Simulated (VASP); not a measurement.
Here is a VASP 6.6.1 calculation.

POSCAR

```
ZnSe
1.0
    4.0052217771      0.0000000000      0.0000000000
    0.0000000000      5.6642389575      0.0000000000
    0.0000000000      0.0000000000     20.0052000000
Zn Se
3 3
Direct
    0.2500000000      0.1250000000      0.3998954827
    0.7500000000      0.6250000000      0.5000000000
    0.2500000000      0.1250000000      0.6001045173
    0.7500000000      0.8750000000      0.3998954827
    0.2500000000      0.3750000000      0.5000000000
    0.7500000000      0.8750000000      0.6001045173
```

File INCAR.step1:

```
PREC = Accurate
ENCUT = 520
ISMEAR = -1
SIGMA = 0.02
LREAL = F
LASPH = T
NELM = 60
LDIPOL = T
IDIPOL = 3
DIPOL = 0.5 0.5 0.500
NBANDS = 36
GGA = PE
ALGO = Normal
EDIFF = 1E-4
LWAVE = T
LCHARG = F
```

The input INCAR.step2:

```
PREC = Accurate
ENCUT = 520
EDIFF = 1E-7
ISMEAR = -1
SIGMA = 0.02
LREAL = F
LASPH = T
NELM = 60
ALGO = Normal
ISIF = 2
LWAVE = F
LCHARG = F
LDIPOL = T
IDIPOL = 3
DIPOL = 0.5 0.5 0.500
METAGGA = R2SCAN
LMIXTAU = T
NBANDS = 36
ISTART = 1
```

Contents of KPOINTS:

```
Automatic mesh
0
Gamma
  8 6 1
```

Potentials or basis: VASP PAW PBE potentials, release 64 (Zn, Se).

Launch:

```sh
$ cat potpaw_PBE.64/Zn/POTCAR potpaw_PBE.64/Se/POTCAR > POTCAR
$ cp INCAR.step1 INCAR
$ mpirun -np 1 vasp_std > vasp.out
$ cp INCAR.step2 INCAR
$ mpirun -np 1 vasp_std > vasp.out
```

**Question.** Estimate the band gap on the k mesh.

**Answer.** 1.33 eV.

**Question.** What does it give for the largest force?

**Answer.** 1.621 eV/Å.

Forces on the atoms (eV/Å):
```
Zn   0.000 -1.266  1.012
Zn   0.000  0.464  0.000
Zn   0.000 -1.266 -1.012
Se   0.000  0.684 -1.072
Se   0.000  0.701  0.000
Se   0.000  0.684  1.072
```

Caveat: the PAW data sets were made with another functional, which shifts forces and pressure a little.

Timing: the r2SCAN single point behind this (6 atoms in its input) took 18 min (wall time) on one MPI rank of AMD EPYC 9R45 (Zen 5). The host was shared, so the time is rough.
